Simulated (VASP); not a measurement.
Here is a VASP 6.6.1 calculation.

Contents of POSCAR:

```
Na2S
1.0
    0.0000000000      3.2554374590      3.2554374590
    3.2554374590      0.0000000000      3.2554374590
    3.2554374590      3.2554374590      0.0000000000
Na S
2 1
Direct
    0.2500000000      0.2500000000      0.2500000000
    0.7500000000      0.7500000000      0.7500000000
    0.0000000000      0.0000000000      0.0000000000
```

INCAR.step1

```
  PREC = Accurate
  ENCUT = 400
  EDIFF = 1E-5
  ISMEAR = 0
  SIGMA = 0.01
  LREAL = F
  LASPH = T
  NELM = 120
  ALGO = Normal
  ISIF = 2
  LWAVE = T
  LCHARG = F
  NBANDS = 17
  GGA = PE
  GGA_COMPAT = F
```

File INCAR.step2:

```
  PREC = Accurate
  ENCUT = 400
  EDIFF = 1E-6
  ISMEAR = 0
  SIGMA = 0.01
  LREAL = F
  LASPH = T
  NELM = 120
  ALGO = Normal
  ISIF = 2
  LWAVE = F
  LCHARG = F
  GGA = PE
  LHFCALC = T
  HFSCREEN = 0.2079
  PRECFOCK = Normal
  NBANDS = 17
  ISTART = 1
  GGA_COMPAT = F
```

Contents of KPOINTS:

```
regular mesh
0
Gamma
  6 6 6
```

Potentials or basis: VASP PAW PBE potentials, release 64 (Na_pv, S).

Command:

```sh
$ cat potpaw_PBE.64/Na_pv/POTCAR potpaw_PBE.64/S/POTCAR > POTCAR
$ cp INCAR.step1 INCAR
$ mpirun -np 1 vasp_std > vasp.out
$ cp INCAR.step2 INCAR
$ mpirun -np 1 vasp_std > vasp.out
```

Question: What does it give for the band gap on the k mesh?

Answer: 3.52 eV.

Question: Predict the pressure.

Answer: 0.0 GPa.

Caveat: the PAW data sets were made with another functional, which shifts forces and pressure a little.

The HSE06 single point behind this (3 atoms in its input) took 34 min of wall time on one MPI rank of Intel Xeon Platinum 8375C (Ice Lake). The host was shared with other jobs.
